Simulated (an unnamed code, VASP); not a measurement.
TiCrO2 in VASP and in the unnamed code

```
CELL_PARAMETERS angstrom
4.27000 2.13500 2.13500
2.13500 4.27000 2.13500
2.13500 2.13500 4.27000
ATOMIC_POSITIONS crystal
Ti 0.00000 0.00000 0.00000
Cr 0.50000 0.50000 0.50000
O 0.25000 0.25000 0.25000
O 0.75000 0.75000 0.75000
```

Alike in both runs: task single point; functional PBE; k mesh 3 × 3 × 3; collinear spin; Hubbard terms Ti d U = 4.0 eV, Cr d U = 4.0 eV.

|  | VASP | unnamed code |
| --- | --- | --- |
| version | VASP 6.6.1 | unnamed-code development build |
| potentials or method | VASP PAW PBE potentials, release 64 (Ti_sv, Cr_pv, O), cutoff 600 eV | scalar-relativistic |
| occupations | fermi-dirac, width 0.1 eV | fermi-dirac |

|  | VASP | unnamed code | unnamed code less VASP |
| --- | --- | --- | --- |
| net moment per atom (μB) | 0.59 | 0.00 | -0.589 |
| size of the moment on the site where the two differ most (μB) | 3.81 | 1.58 | -2.226 |

The net moments are unlike, so the other rows may belong to different states. Site moments also hang on the region over which each program counts them. The programs project onto different local orbitals, so the same U acts differently, and such runs can settle in different states. The unnamed code's warnings: reached outside group, stability check not made.

The k mesh is coarse, so the values compare programs but aren't converged.
